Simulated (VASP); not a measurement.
Wanted: the native input for a VASP 6.6.1 run.

```
Task                   : single point
Functional             : PBE
Dispersion             : D3(BJ)
Potentials or basis    : VASP PAW PBE potentials, release 64 (C)
Cutoff                 : 520 eV
k mesh                 : 15 × 15 × 15
Occupations            : gaussian, width 0.05 eV
Spin                   : no spin polarisation
Dipole correction      : no
Further INCAR settings : ALGO = Normal; EDIFF = 1e-06; NBANDS = 11
```

The structure of C lies in POSCAR:

```
C
1.0
    1.2324809262      0.7115731945      3.3609366220
   -1.2324809262      0.7115731945      3.3609366220
    0.0000000000     -1.4231463891      3.3609366220
C
2
Direct
    0.1537050566      0.1537050566      0.1853251347
    0.8462949434      0.8462949434      0.8146748653
```

This cell differs from its parent crystal: atoms displaced along several vibrational modes.

These files were run (other wordings do the same):

INCAR

```
PREC     = Accurate       # precision mode
ENCUT    = 520            # plane-wave cutoff, eV
EDIFF    = 1E-6           # SCF threshold, eV
ISMEAR   = 0              # smearing method
SIGMA    = 0.05           # smearing width, eV
LREAL    = F              # projectors in reciprocal space
LASPH    = T              # aspherical terms in the spheres
NELM     = 60             # most SCF steps
ALGO     = Normal         # electronic algorithm
ISIF     = 2              # what is computed and relaxed
LWAVE    = F              # write WAVECAR
LCHARG   = F              # write CHGCAR
GGA      = PE             # functional
IVDW     = 12             # dispersion correction
NBANDS   = 11             # bands
```

KPOINTS

```
Automatic mesh
0
Gamma
  15 15 15
```

Potentials or basis: VASP PAW PBE potentials, release 64 (C).

The run is started by

```bash
$ cat potpaw_PBE.64/C/POTCAR > POTCAR
$ mpirun -np 1 vasp_std > vasp.out
```

It gave:

The pressure is 4.3 GPa and the largest force is 5.397 eV/Å. The dispersion energy per atom is -0.156 eV.

Caveat: the cell differs from its parent crystal (atoms displaced along several vibrational modes); the stress differs along the axes, from -4 to 17 GPa; forces of over 1 eV/Å act on the atoms, so gaps and moduli don't describe the material at rest.

It took 2.5 min on 1 thread of Intel(R) Xeon(R) Platinum 8488C (Sapphire Rapids) (shared host), peak memory 0.27 GiB.
